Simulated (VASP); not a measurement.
A run of VASP 6.6.1:

The input INCAR:

```
SYSTEM = Au
PREC = Accurate
ENCUT = 500
EDIFF = 1E-6
ISMEAR = 0
SIGMA = 0.1
LREAL = .FALSE.
LASPH = .TRUE.
NELM = 120
ALGO = Normal
ISIF = 2
LWAVE = .FALSE.
LCHARG = .FALSE.
GGA = PE
NBANDS = 18
GGA_COMPAT = .FALSE.
```

The input KPOINTS:

```
Automatic mesh
0
G
  8 8 5
  0 0 0
```

Contents of POSCAR:

```
Au
1.0
    1.4113099650     -2.5559330250      0.0000000000
    1.4113099650      2.5559330250      0.0000000000
    0.0000000000      0.0000000000      4.8931696100
Au
2
Direct
    0.6653279700      0.3346720300      0.2500000000
    0.3346720300      0.6653279700      0.7500000000
```

Potentials or basis: VASP PAW PBE potentials, release 64 (Au).

Run with:

```sh
$ cat potpaw_PBE.64/Au/POTCAR > POTCAR
$ mpirun -np 1 vasp_std > vasp.out
```

Hardware: 1 thread of Intel Xeon 8259CL (shared host).

Problem. How long does it take, and how much memory?

Solution. It took 36 s on 1 thread of Intel Xeon 8259CL, on a shared host, peak memory 0.17 GiB. Counts: scf iterations 11, k points 63.
